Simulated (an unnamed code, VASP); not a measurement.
Ba in VASP and in the unnamed code

Contents of INCAR:

```
SYSTEM = Ba
ALGO = Normal
EDIFF = 1E-7
EDIFFG = -0.01
ENCUT = 500
GGA = PS
GGA_COMPAT = .FALSE.
IBRION = 2
ISIF = 3
ISMEAR = 0
LASPH = .TRUE.
LCHARG = .FALSE.
LREAL = .FALSE.
LWAVE = .FALSE.
NELM = 120
NELMIN = 4
NSW = 80
PREC = Accurate
SIGMA = 0.1
```

File KPOINTS:

```
k-points
0
G
  12 12 12
  0 0 0
```

File POSCAR:

```
Ba
1.0
    0.0000000000      3.1711529127      3.1711529127
    3.1711529127      0.0000000000      3.1711529127
    3.1711529127      3.1711529127      0.0000000000
Ba
1
Direct
    0.0000000000      0.0000000000      0.0000000000
```

Input for the unnamed code:

```yaml
crystal:
  lattice:
    - [0.0, 3.1711529127, 3.1711529127]
    - [3.1711529127, 0.0, 3.1711529127]
    - [3.1711529127, 3.1711529127, 0.0]
  atoms:
    - { symbol: Ba, position: [0.0, 0.0, 0.0] }
basis:
  ecutwfc: 420
kpoints:
  mp_grid: { grid: [12, 12, 12] }
hamiltonian:
  xc: pbesol
scf:
  occupations: { method: gaussian, width: 0.1 }
output:
  forces: true
  stress: true
  eigenvalues: true
relax:
  adjacent_minimum: "off"
  f_tol: 0.01
  max_steps: 60
  cell: { stress_tol: 0.1 }
```

Alike in both runs: task relaxation of cell and atoms; functional PBEsol; k mesh 12 × 12 × 12; occupations gaussian, width 0.1 eV; no spin polarisation.

|  | VASP | unnamed code |
| --- | --- | --- |
| version | VASP 6.6.1 | unnamed code |
| potentials or method | VASP PAW PBE potentials, release 64 (Ba_sv) | scalar-relativistic, plane waves, PAW |
| plane-wave cutoff (eV) | 500 | 420 |
| valence electrons in the cell | 10 | 10 |

```tsv
	VASP	unnamed code	unnamed code less VASP
gap on the k mesh at the Fermi level, each at its own relaxed structure (eV)	none	none	-
relaxed volume (Å³/atom)	58.97	58.45	-0.514
relaxed length of the cell vector where the two differ most in proportion (Å)	4.369	4.356	-0.0127
```

VASP's potentials were made for PBE, not for PBEsol. A gap of «none» marks a metal or a gap that the smearing closes.

Spin-orbit coupling is off throughout.

Run times:

|  | VASP | unnamed code |
| --- | --- | --- |
| wall time | not given | 14 s |
| run on | 1 core | 1 thread |
| processor | Intel Xeon 8259CL | Arm Neoverse V1 |
| launch command | `mpirun -np 1 vasp_std > vasp.out` | `dft run input.yaml --threads 1 --pin off --max-ram 2560MiB --backend cpu --events-out ev --progress --plain --runs-dir out` |

Each time is that of a single run on a host shared with other jobs, which can slow it. The unnamed code's time covers its whole relaxation, of 4 steps. The unnamed code was a development build. These times show the scale of the cost.
